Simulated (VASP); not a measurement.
# BP in VASP: notebook

BP is run at these levels: PBE; tasks: relaxation of cell and atoms.

Program: VASP 6.6.1. These are calculated values, not measurements. Logs are shortened: lines on timing, memory, paths and dates and some standing lists are left out, and cuts for length are marked.

### Step 1. The cell of the first run

The structure is cubic, space group F-43m (No. 216). The conventional cell has a = 4.548 Å, b = 4.548 Å, c = 4.548 Å, α = 90.00°, β = 90.00°, γ = 90.00°. B (site symmetry -43m) has 4 P at 1.97 Å within 2.6 Å. P (site symmetry -43m) has 4 B at 1.97 Å within 2.6 Å.

### Step 2. Relaxation of cell and atoms, PBE

The input, INCAR:

```
SYSTEM = BP
ALGO = Normal ; EDIFF = 1E-6
EDIFFG = -0.01 ; ENCUT = 600
GGA = PE ; IBRION = 2
ISIF = 3 ; ISMEAR = 0
LASPH = .True. ; LCHARG = .False.
LREAL = .False. ; LWAVE = .False.
NELM = 100 ; NSW = 100
PREC = Accurate ; SIGMA = 0.02
```

The input, KPOINTS:

```
k-points
0
Gamma
  10 10 10
  0 0 0
```

The input, POSCAR:

```
BP
1.0
    0.0000000000      2.2741675664      2.2741675664
    2.2741675664      0.0000000000      2.2741675664
    2.2741675664      2.2741675664      0.0000000000
B P
1 1
Direct
    0.5000000000      0.5000000000      0.5000000000
    0.7500000000      0.7500000000      0.7500000000
```

Potentials or basis: VASP PAW PBE potentials, release 64 (B, P).

Started as:

```console
$ cat potpaw_PBE.64/B/POTCAR potpaw_PBE.64/P/POTCAR > POTCAR
$ mpirun -np 1 vasp_std > vasp.out
```

OUTCAR:

```text
SYSTEM = BP
   EDIFF = 1E-6
   EDIFFG = -0.01
   ENCUT = 600
   GGA = PE
   IBRION = 2
   ISIF = 3
   ISMEAR = 0
   LASPH = .True.
   LREAL = .False.
   NELM = 100
   NSW = 100
   PREC = Accurate

 ion  position               nearest neighbor table
   1  0.500  0.500  0.500-   2 1.97   2 1.97   2 1.97   2 1.97
   2  0.750  0.750  0.750-   1 1.97   1 1.97   1 1.97   1 1.97

  LATTYP: Found a face centered cubic cell.
 ALAT       =     4.5483351328

  Lattice vectors:

 A1 = (   0.0000000000,   2.2741675664,   2.2741675664)
 A2 = (   2.2741675664,   0.0000000000,   2.2741675664)
 A3 = (   2.2741675664,   2.2741675664,   0.0000000000)

Analysis of symmetry for initial positions (statically):
=====================================================================
 Subroutine PRICEL returns:
 Original cell was already a primitive cell.

 Routine SETGRP: Setting up the symmetry group for a
 face centered cubic supercell.

 Subroutine GETGRP returns: Found 24 space group operations
 (whereof 24 operations were pure point group operations)
 out of a pool of 48 trial point group operations.

The static configuration has the point symmetry T_d .

Analysis of symmetry for dynamics (positions and initial velocities):
=====================================================================
 Subroutine PRICEL returns:
 Original cell was already a primitive cell.

 Routine SETGRP: Setting up the symmetry group for a
 face centered cubic supercell.

 Subroutine GETGRP returns: Found 24 space group operations
 (whereof 24 operations were pure point group operations)
 out of a pool of 48 trial point group operations.

The dynamic configuration has the point symmetry T_d .

 Subroutine INISYM returns: Found 24 space group operations
 (whereof 24 operations are pure point group operations),
 and found     1 'primitive' translations

----------------------------------------------------------------------------------------

                                     Primitive cell

  volume of cell :      23.5233

  direct lattice vectors                    reciprocal lattice vectors
     0.000000000  2.274167566  2.274167566    -0.219860668  0.219860668  0.219860668
     2.274167566  0.000000000  2.274167566     0.219860668 -0.219860668  0.219860668
     2.274167566  2.274167566  0.000000000     0.219860668  0.219860668 -0.219860668

  length of vectors
     3.216158616  3.216158616  3.216158616     0.380809847  0.380809847  0.380809847

  position of ions in fractional coordinates (direct lattice)
     0.500000000  0.500000000  0.500000000
     0.750000000  0.750000000  0.750000000

  ion indices of the primitive-cell ions
   primitive index   ion index
                 1           1
                 2           2

----------------------------------------------------------------------------------------

 KPOINTS: k-points

Automatic generation of k-mesh.
 Grid dimensions read from file:
 generate k-points for:   10   10   10

 Generating k-lattice:

  Cartesian coordinates                     Fractional coordinates (reciprocal lattice)
    -0.021986067  0.021986067  0.021986067     0.100000000  0.000000000  0.000000000
     0.021986067 -0.021986067  0.021986067     0.000000000  0.100000000  0.000000000
     0.021986067  0.021986067 -0.021986067     0.000000000  0.000000000  0.100000000

  Length of vectors
     0.038080985  0.038080985  0.038080985

  Shift w.r.t. Gamma in fractional coordinates (k-lattice)
     0.000000000  0.000000000  0.000000000

 Subroutine IBZKPT returns following result:
 ===========================================

 Found     47 irreducible k-points:

 Following reciprocal coordinates:
            Coordinates               Weight
  0.000000  0.000000  0.000000      1.000000
  0.100000  0.000000  0.000000      8.000000
  0.200000  0.000000  0.000000      8.000000
  0.300000  0.000000  0.000000      8.000000
  0.400000  0.000000  0.000000      8.000000
  0.500000  0.000000  0.000000      4.000000
[... 16 lines left out ...]
  0.300000  0.300000  0.000000      6.000000
  0.400000  0.300000  0.000000     24.000000
 [... further k-points ...]
   k-points           NKPTS =     47   k-points in BZ     NKDIM =     47   number of bands    NBANDS=      8
   number of dos      NEDOS =    301   number of ions     NIONS =      2
   total plane-waves  NPLWV =  21952
   dimension x,y,z NGX =    28 NGY =   28 NGZ =   28
   dimension x,y,z NGXF=    56 NGYF=   56 NGZF=   56
   ions per type =               1   1
   NGX,Y,Z   is equivalent  to a cutoff of  14.47, 14.47, 14.47 a.u.
   NGXF,Y,Z  is equivalent  to a cutoff of  28.95, 28.95, 28.95 a.u.
 SYSTEM =  BP
   PREC   = accura    normal or accurate (medium, high low for compatibility)
   ISTART =      0    job   : 0-new  1-cont  2-samecut
   ICHARG =      2    charge: 1-file 2-atom 10-const
   ISPIN  =      1    spin polarized calculation?
   LNONCOLLINEAR =      F non collinear calculations
   LSORBIT =      F    spin-orbit coupling
   LASPH  =      T    aspherical Exc in radial PAW
   ENCUT  =  600.0 eV  44.10 Ry    6.64 a.u.   6.42  6.42  6.42*2*pi/ulx,y,z
   NELM   =    100;   NELMIN=  2; NELMDL= -5     # of ELM steps
   EDIFF  = 0.1E-05   stopping-criterion for ELM
   LREAL  =      F    real-space projection
   EDIFFG = -.1E-01   stopping-criterion for IOM
   NSW    =    100    number of steps for IOM
   IBRION =      2    ionic relax: 0-MD 1-quasi-New 2-CG
   NFREE  =      1    steps in history (QN), initial steepest desc. (CG)
   ISIF   =      3    stress and relaxation
   ISYM   =      2    0-nonsym 1-usesym 2-fastsym
   POTIM  = 0.5000    time-step for ionic-motion
   TEBEG  =    0.0;   TEEND  =   0.0 temperature during run
   PSTRESS=    0.0 pullay stress
   NELECT =       8.0000    total number of electrons
   NUPDOWN=      -1.0000    fix difference up-down
   EMIN   =  10.00;   EMAX   =-10.00  energy-range for DOS
   EFERMI =   0.00;   METHOD = LEGACY
   ISMEAR =     0;   SIGMA  =   0.02  broadening in eV -4-tet -1-fermi 0-gaus
   EFERMI_NEDOS =   21; number of points for ismear=-14 and -15
   IALGO  =     38    algorithm
   IMIX   =      4    mixing-type and parameters
     AMIX     =   0.40;   BMIX     =  1.00
     AMIX_MAG =   1.60;   BMIX_MAG =  1.00
  volume/ion in A,a.u.               =      11.76        79.37
  Fermi-wavevector in a.u.,A,eV,Ry     =   1.142718  2.159424 17.766545  1.305804
  Thomas-Fermi vector in A             =   2.279415
   LORBIT       =      0    0 simple, 1 ext, 2 COOP (PROOUT), +10 PAW based schemes
   GGA     = PE    functional components
   LHFCALC =     F    Hartree Fock is set to
   AEXX    =    0.0000 exact exchange contribution
   IVDW    =     0    specifies the selected vdW correction
   LEPSILON=     F    determine dielectric tensor
   LRPA    =     F    only Hartree local field effects (RPA)
 conjugate gradient relaxation of ions
 non-spin polarized calculation
 Gauss-broadening in eV      SIGMA  =   0.02
  energy-cutoff  :      600.00
  volume of cell :       23.52
 maximum number of plane-waves:       801
 NGX is ok and might be reduce to    28
   NGX = 13   NGY = 13   NGZ = 13

--------------------------------------- Ionic step        1  -------------------------------------------

 number of electron       8.0000000 magnetization

 Free energy of the ion-electron system (eV)
  ---------------------------------------------------
  ext. energy  EPLUGINS =         0.00000000
  ---------------------------------------------------
  free energy    TOTEN  =       -12.93247135 eV

  energy without entropy =      -12.93247135  energy(sigma->0) =      -12.93247135

------------------------ aborting loop because EDIFF is reached ----------------------------------------

  FORCE on cell =-STRESS in cart. coord.  units (eV):
  Direction    XX          YY          ZZ          XY          YZ          ZX
  --------------------------------------------------------------------------------------
  -------------------------------------------------------------------------------------
  Total       -0.0321485     -0.0321485     -0.0321485      0.0000000      0.0000000     -0.0000000
  in kB       -2.1896492     -2.1896492     -2.1896492      0.0000000      0.0000000     -0.0000000
  external PRESSURE =      -2.1896492 kB  Pullay stress =       0.0000000 kB
[... 57 lines left out ...]
  energy  without entropy=      -12.9324815562  energy(sigma->0) =      -12.93248156

--------------------------------------- Ionic step        3  -------------------------------------------

 number of electron       8.0000000 magnetization

 Free energy of the ion-electron system (eV)
  ---------------------------------------------------
  ext. energy  EPLUGINS =         0.00000000
  ---------------------------------------------------
  free energy    TOTEN  =       -12.93249341 eV

  energy without entropy =      -12.93249341  energy(sigma->0) =      -12.93249341

 E-fermi :   7.5156     XC(G=0): -10.8838

 val. band max:        7.3679384793   @ k =   0.0000   0.0000   0.0000
 cond. band min:       8.6147741407   @ k =   0.4000   0.4000   0.0000
 fundamental gap:      1.2468356615
 Fermi energy:         7.5155674536

 k-point     1 :       0.0000    0.0000    0.0000
  band No.  band energies     occupation
      1      -8.0435      2.00000
      2       7.3679      2.00000
      3       7.3679      2.00000
      4       7.3679      2.00000
      5      10.7607      0.00000
      6      10.7607      0.00000
      7      10.7607      0.00000
      8      14.6597      0.00000
[... 243 lines left out ...]
 k-point    24 :       0.4000    0.3000    0.0000
  band No.  band energies     occupation
      1      -5.1184      2.00000
      2       1.2198      2.00000
      3       3.3399      2.00000
      4       3.8697      2.00000
      5       9.1839      0.00000
      6      10.9928      0.00000
      7      16.8073      0.00000
      8      16.8210      0.00000

 [... further k-points ...]
[... 5 lines left out ...]
  --------------------------------------------------------------------------------------
  -------------------------------------------------------------------------------------
  Total        0.0020124      0.0020124      0.0020124      0.0000000     -0.0000000      0.0000000
  in kB        0.1372526      0.1372526      0.1372526      0.0000000     -0.0000000      0.0000000
  external PRESSURE =       0.1372526 kB  Pullay stress =       0.0000000 kB
[... 17 lines left out ...]
  FREE ENERGIE OF THE ION-ELECTRON SYSTEM (eV)
  ---------------------------------------------------
  free  energy   TOTEN  =       -12.9324934099 eV

  energy  without entropy=      -12.9324934099  energy(sigma->0) =      -12.93249341

 reached required accuracy - stopping structural energy minimisation
```

It took 15 s on 1 thread of Intel Xeon Platinum 8488C (Sapphire Rapids), shared host; peak memory 0.15 GiB.

Results:

```
Free energy                            : -12.9325 eV
Relaxed volume                         : 11.75 Å³/atom
Relaxed cell                           : a = 3.215 Å, b = 3.215 Å, c = 3.215 Å, α = 60.00°, β = 60.00°, γ = 60.00°
Space group after relaxing (to 0.05 Å) : F-43m (No. 216)
Energy gained by relaxing              : 0.0 meV/atom
Ionic steps                            : 3
Pressure after relaxing                : 0.0 GPa
Band gap on the k mesh                 : 1.25 eV, indirect (least direct gap 3.39 eV)
```

Final structure:
```xyz
2
Lattice="0.0000 2.2731 2.2731 2.2731 0.0000 2.2731 2.2731 2.2731 0.0000" Properties=species:S:1:pos:R:3 pbc="T T T"
B     2.2731    2.2731    2.2731
P     3.4097    3.4097    3.4097
```

### Step 3. Relaxation of cell and atoms, PBE

The input, INCAR:

```
PREC = Accurate ; ENCUT = 600
EDIFF = 1E-7 ; ISMEAR = 0
SIGMA = 0.1 ; LREAL = False
LASPH = True ; NELM = 80
ALGO = Normal ; ISIF = 3
LWAVE = False ; LCHARG = False
GGA = PE ; IBRION = 2
NSW = 80 ; EDIFFG = -0.025
```

The input, KPOINTS:

```
regular mesh
0
Gamma
  6 6 6
```

The input, POSCAR:

```
BP
1.0
   -0.0135174107     -2.2859703125     -2.2073402124
   -2.2581858260     -0.0162922218     -2.2045654014
    2.2484417218      2.2679017754     -4.3830944768
B P
2 2
Direct
    0.2392225224      0.2568749798      0.2565310651
    0.7556338974      0.7623615786      0.7444435881
    0.8695222480      0.8623534378      0.3661960869
    0.3856213322      0.3684100038      0.8828292598
```

Potentials or basis: VASP PAW PBE potentials, release 64 (B, P).

Started as:

```console
$ cat potpaw_PBE.64/B/POTCAR potpaw_PBE.64/P/POTCAR > POTCAR
$ mpirun -np 1 vasp_std > vasp.out
```

It took 6.9 min on 1 thread of Intel Xeon Platinum 8488C (Sapphire Rapids), shared host; peak memory 0.22 GiB.

Results (log left out):

| Property | Result |
| --- | --- |
| Free energy | -25.8476 eV |
| Relaxed volume | 11.75 Å³/atom |
| Relaxed cell | a = 3.216 Å, b = 3.217 Å, c = 5.566 Å, α = 73.19°, β = 73.19°, γ = 59.99° |
| Space group after relaxing (to 0.05 Å) | F-43m (No. 216) |
| Energy gained by relaxing | 62.9 meV/atom |
| Ionic steps | 13 |
| Pressure after relaxing | 0.0 GPa |
| Largest force after relaxing | 0.010 eV/Å |
| Band gap on the k mesh | 1.33 eV |

Forces in eV/Å, atoms in the order of the input:
```
B    0.000 -0.005  0.003
B    0.007  0.007  0.001
P   -0.008 -0.004  0.001
P    0.001  0.002 -0.005
```

Stress tensor (GPa, compression positive):
```
 0.03  0.00 -0.03
 0.00  0.02  0.00
-0.03  0.00 -0.05
```

Step by step:
| step | energy change (eV) | largest force (eV/Å) | pressure (GPa) | volume (Å³) |
| --- | --- | --- | --- | --- |
| 1 | 0.0000 | 2.4314 | 7.81 | 45.11 |
| 2 | -0.0481 | 1.7432 | -4.38 | 48.77 |
| 3 | -0.2219 | 0.4812 | 0.30 | 46.93 |
| 4 | -0.2220 | 0.4565 | 0.42 | 46.89 |
| 5 | -0.2423 | 0.2887 | -1.08 | 47.32 |
| 6 | -0.2442 | 0.1634 | -0.77 | 47.22 |
| 7 | -0.2477 | 0.1222 | 0.25 | 46.92 |
| 8 | -0.2477 | 0.1313 | 0.39 | 46.88 |
| 9 | -0.2493 | 0.0923 | 0.15 | 46.96 |
| 10 | -0.2498 | 0.1150 | -0.07 | 47.02 |
| 11 | -0.2508 | 0.0671 | -0.17 | 47.05 |
| 12 | -0.2513 | 0.0487 | -0.29 | 47.09 |
| 13 | -0.2515 | 0.0102 | 0.00 | 47.00 |

Final structure:
```xyz
4
Lattice="-0.0001 -2.2742 -2.2745 -2.2742 -0.0001 -2.2749 2.2704 2.2706 -4.5460" Properties=species:S:1:pos:R:3 pbc="T T T"
B    -0.0006   -0.0002   -2.2739
B    -0.0030   -0.0030   -6.8221
P    -1.1384   -1.1385   -5.6850
P     1.1333    1.1334   -5.6837
```

Levels at points of the mesh, in eV from the valence-band top:
| k point | band 6 | band 7 | band 8 | band 9 | band 10 | band 11 |
| --- | --- | --- | --- | --- | --- | --- |
| (0.00, 0.00, 0.00) | -0.02 | -0.01 | 0.00 | 3.38 | 3.38 | 3.39 |
| (0.50, 0.00, 0.00) | -4.76 | -3.19 | -3.19 | 2.52 | 2.52 | 6.42 |
| (0.00, 0.50, 0.00) | -4.76 | -3.19 | -3.19 | 2.52 | 2.52 | 6.42 |
| (0.50, 0.50, 0.00) | -4.09 | -1.76 | -1.76 | 1.33 | 1.66 | 3.74 |
| (0.00, 0.00, 0.50) | -1.13 | -1.13 | -1.13 | 3.95 | 3.95 | 4.73 |
| (0.50, 0.00, 0.50) | -4.10 | -1.76 | -1.75 | 1.33 | 1.65 | 3.74 |
| (0.00, 0.50, 0.50) | -4.10 | -1.76 | -1.75 | 1.33 | 1.65 | 3.74 |
| (0.50, 0.50, 0.50) | -4.76 | -3.19 | -3.18 | 2.52 | 2.52 | 6.43 |
